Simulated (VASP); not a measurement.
Write the native input for VASP 6.6.1 that does the following.

```
Task                   : single point
Functional             : PBE
Potentials or basis    : VASP PAW PBE potentials, release 64 (Si, Sb, Se)
Cutoff                 : 500 eV
k mesh                 : 6 × 6 × 6
Occupations            : gaussian, width 0.2 eV
Spin                   : no spin polarisation
Dipole correction      : no
Further INCAR settings : ALGO = Normal; EDIFF = 1e-06; NBANDS = 14
```

The structure of SiSbSe lies in POSCAR:

```
SiSbSe
1.0
   -2.8626639611      2.8001564251      2.4909827564
    2.8626639611     -2.8001564251      2.4909827564
    2.8626639611      2.8001564251     -2.4909827564
Si Sb Se
1 1 1
Direct
    0.0000000000      0.0000000000      0.0000000000
    0.5000000000      0.0000000000      0.5000000000
    0.5000000000      0.5000000000      0.0000000000
```

The cell was generated, and may not be a known phase.

These files were run (other wordings do the same):

INCAR

```
SYSTEM = SiSbSe
ALGO = Normal
EDIFF = 1E-6
ENCUT = 500
GGA = PE
GGA_COMPAT = .FALSE.
ISIF = 2
ISMEAR = 0
LASPH = .TRUE.
LCHARG = .FALSE.
LREAL = .FALSE.
LWAVE = .FALSE.
NBANDS = 14
NELM = 120
PREC = Accurate
SIGMA = 0.2
```

KPOINTS

```
k-points
0
G
  6 6 6
  0 0 0
```

Potentials or basis: VASP PAW PBE potentials, release 64 (Si, Sb, Se).

Command:

```bash
$ cat potpaw_PBE.64/Si/POTCAR potpaw_PBE.64/Sb/POTCAR potpaw_PBE.64/Se/POTCAR > POTCAR
$ mpirun -np 1 vasp_std > vasp.out
```

Results of the run:

* Pressure: -0.1 GPa
* Band gap on the k mesh: zero (an odd number of electrons rules out a gap without spin polarisation)

Caveat: spin-orbit coupling is left out, which moves the levels of the heavy elements; an odd number of electrons without spin polarisation forces a metal; a magnetic or distorted state may lie lower.

Wall time 29 s on 1 thread of Intel(R) Xeon(R) Processor (Emerald Rapids) (shared host), peak memory 0.24 GiB.
